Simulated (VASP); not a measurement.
Input of a VASP 6.6.1 run:

INCAR

```
SYSTEM = DyZr2Se
PREC = Accurate ; ENCUT = 690
EDIFF = 1E-6 ; ISMEAR = 0
SIGMA = 0.1 ; LREAL = .FALSE.
LASPH = .TRUE. ; NELM = 300
ALGO = All ; ISIF = 2
LWAVE = .FALSE. ; LCHARG = .FALSE.
GGA = PE ; NBANDS = 33
GGA_COMPAT = .FALSE. ; LMAXMIX = 6
ISEARCH = 1 ; KPAR = 4
```

The input KPOINTS:

```
regular mesh
0
G
  12 12 8
  0 0 0
```

The input POSCAR:

```
DyZr2Se
1.0
    4.0481115850      0.0000000000      0.0000000000
    0.0000000000      4.0481115850      0.0000000000
    0.0000000000      0.0000000000      5.9936132463
Dy Zr Se
1 2 1
Direct
    0.5000000000      0.5000000000      0.5000000000
    0.0000000000      0.0000000000      0.5000000000
    0.5000000000      0.5000000000      0.0000000000
    0.0000000000      0.0000000000      0.0000000000
```

Potentials or basis: VASP PAW PBE potentials, release 64 (Dy, Zr_sv, Se).

The run is started by

```console
$ cat potpaw_PBE.64/Dy/POTCAR potpaw_PBE.64/Zr_sv/POTCAR potpaw_PBE.64/Se/POTCAR > POTCAR
$ mpirun -np 4 vasp_std > vasp.out
```

Q: Predict the band gap on the k mesh.

A: Zero (bands 25 and 26 overlap by 0.18 eV).

Q: Estimate the pressure.

A: -3.1 GPa.

Caveat: the cell stands under tension; spin-orbit coupling is left out, which moves the levels of the heavy elements; the run has no spin polarisation; semilocal functionals describe open f shells poorly, which spoils levels, moments and volumes. Spin polarisation is off, so any magnetic state and its effect on volume and gap are missing.

Run time: the PBE single point behind this (4 atoms in its input) needed 32 min of wall time on 4 MPI ranks of Intel Xeon Platinum 8375C (Ice Lake). The host was shared with other jobs, which can slow a run.
